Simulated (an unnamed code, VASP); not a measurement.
## Two plane-wave programs on LiBr

The input INCAR:

```
SYSTEM = LiBr
PREC     = Accurate       ! precision mode
ENCUT    = 750            ! plane-wave cutoff, eV
EDIFF    = 1E-6           ! SCF threshold, eV
ISMEAR   = 0              ! smearing method
SIGMA    = 0.05           ! smearing width, eV
LREAL    = .FALSE.        ! projectors in reciprocal space
LASPH    = .TRUE.         ! aspherical terms in the spheres
NELM     = 120            ! most SCF steps
ALGO     = Normal         ! electronic algorithm
ISIF     = 2              ! what is computed and relaxed
LWAVE    = .FALSE.        ! write WAVECAR
LCHARG   = .FALSE.        ! write CHGCAR
GGA      = PS             ! functional
NBANDS   = 12             ! bands
GGA_COMPAT= .FALSE.
```

KPOINTS

```
regular mesh
0
G
  8 8 8
  0 0 0
```

The input POSCAR:

```
LiBr
1.0
    0.0000000000      2.8433723083      2.8433723083
    2.8433723083      0.0000000000      2.8433723083
    2.8433723083      2.8433723083      0.0000000000
Li Br
1 1
Direct
    0.0000000000      0.0000000000      0.0000000000
    0.5000000000      0.5000000000      0.5000000000
```

Input for the unnamed code:

```yaml
crystal:
  lattice:
    - [0.0, 2.8433723083, 2.8433723083]
    - [2.8433723083, 0.0, 2.8433723083]
    - [2.8433723083, 2.8433723083, 0.0]
  atoms:
    - { symbol: Li, position: [0.0, 0.0, 0.0] }
    - { symbol: Br, position: [0.5, 0.5, 0.5] }
basis:
  ecutwfc: 520.0
kpoints:
  mp_grid: { grid: [8, 8, 8] }
hamiltonian:
  xc: pbesol
  pseudopotentials: { kind: paw }
scf:
  occupations: { method: gaussian, width: 0.05 }
output:
  forces: true
  stress: true
  eigenvalues: true
```

Alike in both runs: task single point; functional PBEsol; k mesh 8 × 8 × 8; occupations gaussian, width 0.05 eV; no spin polarisation.

|  | VASP | unnamed code |
| --- | --- | --- |
| version | VASP 6.6.1 | unnamed code |
| potentials or method | VASP PAW PBE potentials, release 64 (Li_sv, Br), cutoff 750 eV | scalar-relativistic, plane waves, PAW |
| valence electrons in the cell | 10 | 10 |

|  | VASP | unnamed code | unnamed code less VASP |
| --- | --- | --- | --- |
| gap on the k mesh at the Fermi level (eV) | 4.38 | 4.38 | -0.002 |
| least direct gap on the mesh (eV) | 4.38 | 4.38 | -0.002 |
| pressure (GPa) | -3.1 | -3.1 | +0.01 |

VASP's potentials were made for PBE, not for PBEsol.

How long it took:

|  | unnamed code | VASP |
| --- | --- | --- |
| wall time | 2.2 s | not given |
| run on | 1 thread | 1 core |
| processor | Arm Neoverse N1 | Intel Xeon Platinum 8488C (Sapphire Rapids) |
| launch command | `dft run input.yaml --threads 1 --pin off --max-ram 2048MiB --backend cpu --events-out ev --progress --plain --runs-dir out` | `mpirun -np 1 vasp_std > vasp.out` |

Each run was timed once on a host shared with other jobs, which can slow it. A run may also have computed things that aren't shown. The unnamed code was a development build.
